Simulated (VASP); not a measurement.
# Ti (P6_3/mmc) in VASP: a series of runs

The runs below take Ti through single point, relaxation of cell and atoms, with r2SCAN.

Program: VASP 6.6.1. These are calculated values, not measurements. Logs are shortened: lines on timing, memory, paths and dates and some standing lists are left out, and cuts for length are marked.

## Step 1: The cell of the first run

Symmetry: P6_3/mmc, No. 194, hexagonal system. Conventional cell: a = 2.936 Å, b = 2.936 Å, c = 4.639 Å, α = 90.00°, β = 90.00°, γ = 120.00°. Ti (site symmetry -6m2) has 12 Ti at 2.87 to 2.94 Å within 3.8 Å.

## Step 2: Single point, r2SCAN

The input, POSCAR:

```
Ti
1.0
    2.9362409734      0.0000000000      0.0000000000
   -1.4681204867      2.5428592746      0.0000000000
    0.0000000000      0.0000000000      4.6394514453
Ti
2
Direct
    0.3333333333      0.6666666667      0.2500000000
    0.6666666667      0.3333333333      0.7500000000
```

The input, INCAR.step1:

```
PREC = Accurate ; ENCUT = 520
ISMEAR = 0 ; SIGMA = 0.05
LREAL = F ; LASPH = T
NELM = 80 ; NBANDS = 19
GGA = PE ; ALGO = Normal
EDIFF = 1E-4 ; LWAVE = T
LCHARG = F
```

The input, INCAR.step2:

```
PREC = Accurate ; ENCUT = 520
EDIFF = 1E-6 ; ISMEAR = 0
SIGMA = 0.05 ; LREAL = F
LASPH = T ; NELM = 80
ALGO = Normal ; ISIF = 2
LWAVE = F ; LCHARG = F
METAGGA = R2SCAN ; LMIXTAU = T
NBANDS = 19 ; ISTART = 1
```

The input, KPOINTS:

```
Automatic mesh
0
Gamma
  10 10 6
```

Potentials or basis: VASP PAW PBE potentials, release 64 (Ti_sv).

Started as:

```console
$ cat potpaw_PBE.64/Ti_sv/POTCAR > POTCAR
$ cp INCAR.step1 INCAR
$ mpirun -np 1 vasp_std > vasp.out
$ cp INCAR.step2 INCAR
$ mpirun -np 1 vasp_std > vasp.out
```

OUTCAR:

```text
PREC = Accurate
   ENCUT = 520
   EDIFF = 1E-6
   ISMEAR = 0
   LREAL = F
   LASPH = T
   NELM = 80
   ISIF = 2
   METAGGA = R2SCAN
   ISTART = 1

 ion  position               nearest neighbor table
   1  0.333  0.667  0.250-   2 2.87   2 2.87   2 2.87   2 2.87   2 2.87   2 2.87
   2  0.667  0.333  0.750-   1 2.87   1 2.87   1 2.87   1 2.87   1 2.87   1 2.87

  LATTYP: Found a hexagonal cell.
 ALAT       =     2.9362409734
 C/A-ratio  =     1.5800649495

  Lattice vectors:

 A1 = (   2.9362409734,   0.0000000000,   0.0000000000)
 A2 = (  -1.4681204867,   2.5428592746,   0.0000000000)
 A3 = (   0.0000000000,   0.0000000000,   4.6394514453)

Analysis of symmetry for initial positions (statically):
=====================================================================
 Subroutine PRICEL returns:
 Original cell was already a primitive cell.

 Routine SETGRP: Setting up the symmetry group for a
 hexagonal supercell.

 Subroutine GETGRP returns: Found 24 space group operations
 (whereof 12 operations were pure point group operations)
 out of a pool of 24 trial point group operations.

The static configuration has the point symmetry D_3d.
 The point group associated with its full space group is D_6h.

Analysis of symmetry for dynamics (positions and initial velocities):
=====================================================================
 Subroutine PRICEL returns:
 Original cell was already a primitive cell.

 Routine SETGRP: Setting up the symmetry group for a
 hexagonal supercell.

 Subroutine GETGRP returns: Found 24 space group operations
 (whereof 12 operations were pure point group operations)
 out of a pool of 24 trial point group operations.

The dynamic configuration has the point symmetry D_3d.
 The point group associated with its full space group is D_6h.

 Subroutine INISYM returns: Found 24 space group operations
 (whereof 12 operations are pure point group operations),
 and found     1 'primitive' translations

----------------------------------------------------------------------------------------

                                     Primitive cell

  volume of cell :      34.6402

  direct lattice vectors                    reciprocal lattice vectors
     2.936240973  0.000000000  0.000000000     0.340571502  0.196629049  0.000000000
    -1.468120487  2.542859275  0.000000000     0.000000000  0.393258097  0.000000000
     0.000000000  0.000000000  4.639451445     0.000000000  0.000000000  0.215542723

  length of vectors
     2.936240973  2.936240973  4.639451445     0.393258097  0.393258097  0.215542723

  position of ions in fractional coordinates (direct lattice)
     0.333333333  0.666666667  0.250000000
     0.666666667  0.333333333  0.750000000

  ion indices of the primitive-cell ions
   primitive index   ion index
                 1           1
                 2           2

----------------------------------------------------------------------------------------

 KPOINTS: Automatic mesh

Automatic generation of k-mesh.
 Grid dimensions read from file:
 generate k-points for:   10   10    6

 Generating k-lattice:

  Cartesian coordinates                     Fractional coordinates (reciprocal lattice)
     0.034057150  0.019662905  0.000000000     0.100000000  0.000000000  0.000000000
     0.000000000  0.039325810  0.000000000     0.000000000  0.100000000  0.000000000
     0.000000000  0.000000000  0.035923787     0.000000000  0.000000000  0.166666667

  Length of vectors
     0.039325810  0.039325810  0.035923787

  Shift w.r.t. Gamma in fractional coordinates (k-lattice)
     0.000000000  0.000000000  0.000000000

 Subroutine IBZKPT returns following result:
 ===========================================

 Found     56 irreducible k-points:

 Following reciprocal coordinates:
            Coordinates               Weight
  0.000000  0.000000  0.000000      1.000000
  0.100000  0.000000  0.000000      6.000000
  0.200000  0.000000  0.000000      6.000000
  0.300000  0.000000  0.000000      6.000000
  0.400000 -0.000000  0.000000      6.000000
  0.500000  0.000000  0.000000      3.000000
[... 16 lines left out ...]
  0.300000  0.100000  0.166667     24.000000
  0.400000  0.100000  0.166667     24.000000
 [... further k-points ...]
   k-points           NKPTS =     56   k-points in BZ     NKDIM =     56   number of bands    NBANDS=     19
   number of dos      NEDOS =    301   number of ions     NIONS =      2
   total plane-waves  NPLWV =  20736
   dimension x,y,z NGX =    24 NGY =   24 NGZ =   36
   dimension x,y,z NGXF=    48 NGYF=   48 NGZF=   72
   ions per type =               2
   NGX,Y,Z   is equivalent  to a cutoff of  13.59, 13.59, 12.90 a.u.
   NGXF,Y,Z  is equivalent  to a cutoff of  27.18, 27.18, 25.80 a.u.
 SYSTEM =  unknown system
   PREC   = accura    normal or accurate (medium, high low for compatibility)
   ISTART =      1    job   : 0-new  1-cont  2-samecut
   ICHARG =      0    charge: 1-file 2-atom 10-const
   ISPIN  =      1    spin polarized calculation?
   LNONCOLLINEAR =      F non collinear calculations
   LSORBIT =      F    spin-orbit coupling
   LASPH  =      T    aspherical Exc in radial PAW
   ENCUT  =  520.0 eV  38.22 Ry    6.18 a.u.   5.46  5.46  8.63*2*pi/ulx,y,z
   NELM   =     80;   NELMIN=  2; NELMDL=  0     # of ELM steps
   EDIFF  = 0.1E-05   stopping-criterion for ELM
   LREAL  =      F    real-space projection
   EDIFFG = 0.1E-04   stopping-criterion for IOM
   NSW    =      0    number of steps for IOM
   IBRION =     -1    ionic relax: 0-MD 1-quasi-New 2-CG
   NFREE  =      0    steps in history (QN), initial steepest desc. (CG)
   ISIF   =      2    stress and relaxation
   ISYM   =      2    0-nonsym 1-usesym 2-fastsym
   POTIM  = 0.5000    time-step for ionic-motion
   TEBEG  =    0.0;   TEEND  =   0.0 temperature during run
   PSTRESS=    0.0 pullay stress
   NELECT =      24.0000    total number of electrons
   NUPDOWN=      -1.0000    fix difference up-down
   EMIN   =  10.00;   EMAX   =-10.00  energy-range for DOS
   EFERMI =   0.00;   METHOD = LEGACY
   ISMEAR =     0;   SIGMA  =   0.05  broadening in eV -4-tet -1-fermi 0-gaus
   EFERMI_NEDOS =   21; number of points for ismear=-14 and -15
   IALGO  =     38    algorithm
   IMIX   =      4    mixing-type and parameters
     AMIX     =   0.40;   BMIX     =  1.00
     AMIX_MAG =   1.60;   BMIX_MAG =  1.00
  volume/ion in A,a.u.               =      17.32       116.88
  Fermi-wavevector in a.u.,A,eV,Ry     =   1.448611  2.737477 28.551459  2.098473
  Thomas-Fermi vector in A             =   2.566432
   LORBIT       =      0    0 simple, 1 ext, 2 COOP (PROOUT), +10 PAW based schemes
   METAGGA = R2SCAN    functional components
   LHFCALC =     F    Hartree Fock is set to
   AEXX    =    0.0000 exact exchange contribution
   IVDW    =     0    specifies the selected vdW correction
   LEPSILON=     F    determine dielectric tensor
   LRPA    =     F    only Hartree local field effects (RPA)
 non-spin polarized calculation
 Gauss-broadening in eV      SIGMA  =   0.05
  energy-cutoff  :      520.00
  volume of cell :       34.64
 maximum number of plane-waves:       965
 NGX is ok and might be reduce to    24

 number of electron      24.0000002 magnetization

 Free energy of the ion-electron system (eV)
  ---------------------------------------------------
  ext. energy  EPLUGINS =         0.00000000
  ---------------------------------------------------
  free energy    TOTEN  =       -25.90065616 eV

  energy without entropy =      -25.89803775  energy(sigma->0) =      -25.89934696

 E-fermi :   8.4024     XC(G=0): -12.4114

 val. band max:        8.4022107401   @ k =   0.2000   0.0000   0.3333
 cond. band min:       8.4275931121   @ k =   0.1000   0.1000   0.1667
 fundamental gap:      0.0253823720
 Fermi energy:         8.4024143633

 k-point     1 :       0.0000    0.0000    0.0000
  band No.  band energies     occupation
      1     -50.8122      2.00000
      2     -50.6659      2.00000
      3     -26.3754      2.00000
      4     -25.7055      2.00000
      5     -25.7055      2.00000
      6     -25.6288      2.00000
[... 11 lines left out ...]
     18      10.2454      0.00000
     19      11.8183      0.00000

 k-point     2 :       0.1000    0.0000    0.0000
  band No.  band energies     occupation
      1     -50.8019      2.00000
      2     -50.6619      2.00000
      3     -26.3523      2.00000
      4     -25.7519      2.00000
      5     -25.7210      2.00000
      6     -25.6490      2.00000
[... 11 lines left out ...]
     18      10.0851      0.00000
     19      11.9028      0.00000

 k-point     3 :       0.2000    0.0000    0.0000
  band No.  band energies     occupation
      1     -50.7740      2.00000
      2     -50.6522      2.00000
      3     -26.2879      2.00000
      4     -25.8748      2.00000
      5     -25.7713      2.00000
      6     -25.7598      2.00000
[... 11 lines left out ...]
     18      10.5064      0.00000
     19      12.0582      0.00000

 k-point     4 :       0.3000    0.0000    0.0000
  band No.  band energies     occupation
      1     -50.7371      2.00000
      2     -50.6427      2.00000
      3     -26.1959      2.00000
      4     -26.0287      2.00000
      5     -25.9158      2.00000
      6     -25.8054      2.00000
[... 407 lines left out ...]
     18      11.0599      0.00000
     19      12.0348      0.00000

 k-point    23 :       0.3000    0.1000    0.1667
  band No.  band energies     occupation
      1     -50.7093      2.00000
      2     -50.6445      2.00000
      3     -26.1874      2.00000
      4     -26.0536      2.00000
      5     -25.9784      2.00000
      6     -25.8366      2.00000
[... 11 lines left out ...]
     18      11.6618      0.00000
     19      12.2202      0.00000

 k-point    24 :       0.4000    0.1000    0.1667
  band No.  band energies     occupation
      1     -50.6845      2.00000
      2     -50.6431      2.00000
      3     -26.2213      2.00000
      4     -26.1012      2.00000
      5     -25.9847      2.00000
      6     -25.8596      2.00000
[... 11 lines left out ...]
     18      12.0472      0.00000
     19      12.7577      0.00000

 [... further k-points ...]

------------------------ aborting loop because EDIFF is reached ----------------------------------------

  FORCE on cell =-STRESS in cart. coord.  units (eV):
  Direction    XX          YY          ZZ          XY          YZ          ZX
  --------------------------------------------------------------------------------------
  -------------------------------------------------------------------------------------
  Total        0.0780800      0.0780800      0.0798221      0.0000000     -0.0000000      0.0000000
  in kB        3.6113502      3.6113502      3.6919266      0.0000000     -0.0000000      0.0000000
  external PRESSURE =       3.6382090 kB  Pullay stress =       0.0000000 kB

 VOLUME and BASIS-vectors are now :
 -----------------------------------------------------------------------------
  energy-cutoff  :      520.00
  volume of cell :       34.64
      direct lattice vectors                 reciprocal lattice vectors
     2.936240973  0.000000000  0.000000000     0.340571502  0.196629049  0.000000000
    -1.468120487  2.542859275  0.000000000     0.000000000  0.393258097  0.000000000
     0.000000000  0.000000000  4.639451445     0.000000000  0.000000000  0.215542723

 POSITION                                       TOTAL-FORCE (eV/Angst)
 -----------------------------------------------------------------------------------
     -0.00000      1.69524      1.15986        -0.000000     -0.000000      0.000000
      1.46812      0.84762      3.47959         0.000000      0.000000      0.000000
 -----------------------------------------------------------------------------------
    total drift:                               -0.000000      0.000000     -0.000000

  FREE ENERGIE OF THE ION-ELECTRON SYSTEM (eV)
  ---------------------------------------------------
  free  energy   TOTEN  =       -25.9006561627 eV

  energy  without entropy=      -25.8980377475  energy(sigma->0) =      -25.89934696
```

Run time: 1.7 min. Hardware: 1 thread of Intel Xeon Platinum 8488C (Sapphire Rapids), shared host; peak memory 0.17 GiB.

Results:

```yaml
Free_energy: -25.9007 eV
Pressure: 0.4 GPa
Band_gap_on_the_k_mesh: zero (bands 12 and 13 overlap by 1.21 eV)
```

Levels at points of the mesh, in eV from the Fermi level:
```tsv
k point	band 8	band 9	band 10	band 11	band 12	band 13	band 14	band 15	band 16	band 17
(0.00, 0.00, 0.00)	-34.00	-6.60	-2.85	0.62	0.89	0.89	1.01	1.42	1.42	1.84
(0.50, 0.00, 0.00)	-34.08	-2.50	-2.27	-1.92	-0.82	0.63	0.73	1.30	3.56	3.80
(0.00, 0.00, 0.50)	-34.06	-4.65	-4.65	0.09	0.09	0.80	0.80	0.80	0.80	3.06
(0.50, 0.00, 0.50)	-34.17	-2.66	-2.66	-0.85	-0.85	1.27	1.27	1.93	1.93	3.71
```

Caveat: the PAW data sets were made with another functional, which shifts forces and pressure a little.

## Step 3: Relaxation of cell and atoms, r2SCAN

This run uses another cell than the first one, of 17.64 Å³/atom.

The input, POSCAR:

```
Ti
1.0
    2.9500000000      0.0000000000      0.0000000000
   -1.4750000000      2.5547750000      0.0000000000
    0.0000000000      0.0000000000      4.6800000000
Ti
2
Direct
    0.3333333333      0.6666666667      0.2500000000
    0.6666666667      0.3333333333      0.7500000000
```

The input, INCAR.step1:

```
SYSTEM = Ti
PREC     = Accurate       ! precision mode
ENCUT    = 600            ! plane-wave cutoff, eV
ISMEAR   = 0              ! smearing method
SIGMA    = 0.05           ! smearing width, eV
LREAL    = .False.        ! projectors in reciprocal space
LASPH    = .True.         ! aspherical terms in the spheres
NELM     = 100            ! most SCF steps
GGA      = PE             ! functional
ALGO     = Normal         ! electronic algorithm
EDIFF    = 1E-4           ! SCF threshold, eV
LWAVE    = .True.         ! write WAVECAR
LCHARG   = .False.        ! write CHGCAR
```

The input, INCAR.step2:

```
SYSTEM = Ti
PREC     = Accurate       ! precision mode
ENCUT    = 600            ! plane-wave cutoff, eV
EDIFF    = 1E-6           ! SCF threshold, eV
ISMEAR   = 0              ! smearing method
SIGMA    = 0.05           ! smearing width, eV
LREAL    = .False.        ! projectors in reciprocal space
LASPH    = .True.         ! aspherical terms in the spheres
NELM     = 100            ! most SCF steps
ALGO     = Normal         ! electronic algorithm
ISIF     = 3              ! what is computed and relaxed
LWAVE    = .False.        ! write WAVECAR
LCHARG   = .False.        ! write CHGCAR
METAGGA  = R2SCAN         ! meta-GGA
LMIXTAU  = .True.       
IBRION   = 2              ! ionic algorithm
NSW      = 80             ! ionic steps
EDIFFG   = -0.02          ! ionic threshold
ISTART   = 1
```

The input, KPOINTS:

```
regular mesh
0
Gamma
  10 10 6
  0 0 0
```

Potentials or basis: VASP PAW PBE potentials, release 64 (Ti_sv).

Started as:

```console
$ cat potpaw_PBE.64/Ti_sv/POTCAR > POTCAR
$ cp INCAR.step1 INCAR
$ mpirun -np 1 vasp_std > vasp.out
$ cp INCAR.step2 INCAR
$ mpirun -np 1 vasp_std > vasp.out
```

It took 4.6 min on 1 thread of Intel Xeon Platinum 8488C (Sapphire Rapids), shared host; peak memory 0.19 GiB.

It converged, with:

- Free energy: -25.9004 eV
- Relaxed volume: 17.38 Å³/atom
- Relaxed cell: a = 2.939 Å, b = 2.939 Å, c = 4.646 Å, α = 90.00°, β = 90.00°, γ = 120.00°
- Space group after relaxing (to 0.1 Å): P6_3/mmc (No. 194)
- Energy gained by relaxing: 1.5 meV/atom
- Ionic steps: 4
- Pressure after relaxing: 0.0 GPa
- Band gap on the k mesh: zero (bands 12 and 13 overlap by 1.21 eV)

Stress tensor (GPa, compression positive):
```
 0.02  0.00  0.00
 0.00  0.02  0.00
 0.00  0.00 -0.06
```

The path:
| step | energy change (eV) | largest force (eV/Å) | pressure (GPa) | volume (Å³) |
| --- | --- | --- | --- | --- |
| 1 | 0.0000 | 0.0000 | -1.70 | 35.27 |
| 2 | -0.0009 | 0.0000 | 1.51 | 34.32 |
| 3 | -0.0029 | 0.0000 | 0.03 | 34.75 |
| 4 | -0.0029 | 0.0000 | 0.00 | 34.76 |

Final structure:
```xyz
2
Lattice="2.9390 0.0000 0.0000 -1.4695 2.5452 0.0000 0.0000 0.0000 4.6465" Properties=species:S:1:pos:R:3 pbc="T T T"
Ti    0.0000    1.6968    1.1616
Ti    1.4695    0.8484    3.4849
```

Levels at points of the mesh, in eV from the Fermi level:
| k point | band 9 | band 10 | band 11 | band 12 | band 13 | band 14 | band 15 | band 16 |
| --- | --- | --- | --- | --- | --- | --- | --- | --- |
| (0.00, 0.00, 0.00) | -6.59 | -2.84 | 0.60 | 0.88 | 0.88 | 1.00 | 1.42 | 1.42 |
| (0.50, 0.00, 0.00) | -2.50 | -2.26 | -1.91 | -0.83 | 0.63 | 0.72 | 1.29 | 3.55 |
| (0.00, 0.00, 0.50) | -4.65 | -4.65 | 0.09 | 0.09 | 0.80 | 0.80 | 0.80 | 0.80 |
| (0.50, 0.00, 0.50) | -2.65 | -2.65 | -0.85 | -0.85 | 1.26 | 1.26 | 1.92 | 1.92 |

Caveat: the PAW data sets were made with another functional, which shifts forces and pressure a little.

The gap in the log of VASP goes by the Fermi energy; the results here count the filled bands.